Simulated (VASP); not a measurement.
Cu4Ni, 10 atoms in the cell. The structure is hexagonal, space group P6_3/mmc (No. 194). The conventional cell has a = 2.531 Å, b = 2.531 Å, c = 21.183 Å, α = 90.00°, β = 90.00°, γ = 120.00°. Within 3.3 Å of Cu (site symmetry 3m) lie 12 Cu at 2.53 to 2.60 Å. Cu (site symmetry 3m) has 9 Cu at 2.53 to 2.59 Å and 3 Ni at 2.54 Å within 3.3 Å. Ni (site symmetry -6m2) has 6 Ni at 2.53 Å and 6 Cu at 2.54 Å within 3.3 Å. 

| Quantity | Value |
| --- | --- |
| Program | VASP 6.6.1 |
| Task | relaxation of cell and atoms |
| Functional | PBE |
| Potentials or basis | VASP PAW PBE potentials, release 64 (Cu, Ni) |
| Cutoff | 600 eV |
| k mesh | 18 × 18 × 2 |
| Occupations | gaussian, width 0.1 eV |
| Spin | no spin polarisation |
| Dipole correction | no |
| Further INCAR settings | ALGO = Fast; EDIFF = 1e-07; IBRION = 2; EDIFFG = -0.01; NSW = 100; ISIF = 3 |

Potentials or basis: VASP PAW PBE potentials, release 64 (Cu, Ni).

Run with:

```sh
$ cat potpaw_PBE.64/Cu/POTCAR potpaw_PBE.64/Ni/POTCAR > POTCAR
$ mpirun -np 4 vasp_std > vasp.out
```

Hardware: 4 MPI ranks on Oxide Virtual Turin-like Processor, with other jobs on the host.

Question: How long does it take, and how much memory?

Answer: Run time: 44 min on 4 MPI ranks on Oxide Virtual Turin-like Processor (shared host), peak memory 0.6 GiB a rank. Counts: scf iterations 84, k points 74, ion steps 7.
